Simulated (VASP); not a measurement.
A run of VASP 6.6.1:

Contents of INCAR:

```
ALGO = Normal
EDIFF = 1E-7
ENCUT = 520
GGA = PE
ISIF = 2
ISMEAR = 0
LASPH = True
LCHARG = False
LREAL = False
LWAVE = False
NBANDS = 16
NELM = 80
PREC = Accurate
SIGMA = 0.15
```

The input KPOINTS:

```
k-points
0
Gamma
  18 18 18
```

File POSCAR:

```
GaSb
1.0
   -1.6339200603      2.5027896035      2.7807542434
    1.6339200603     -2.5027896035      2.7807542434
    1.6339200603      2.5027896035     -2.7807542434
Ga Sb
1 1
Direct
    0.0000000000      0.0000000000      0.0000000000
    0.5000000000      0.5000000000      0.0000000000
```

Potentials or basis: VASP PAW PBE potentials, release 64 (Ga_d, Sb).

Launch:

```bash
$ cat potpaw_PBE.64/Ga_d/POTCAR potpaw_PBE.64/Sb/POTCAR > POTCAR
$ mpirun -np 1 vasp_std > vasp.out
```

Hardware: 1 thread of AMD EPYC 7R13, with other jobs on the host.

Problem. Estimate the wall time of this run.

Solution. Run time: 13 min on 1 thread of AMD EPYC 7R13, on a shared host, peak memory 0.72 GiB. Counts: scf iterations 13, k points 865.
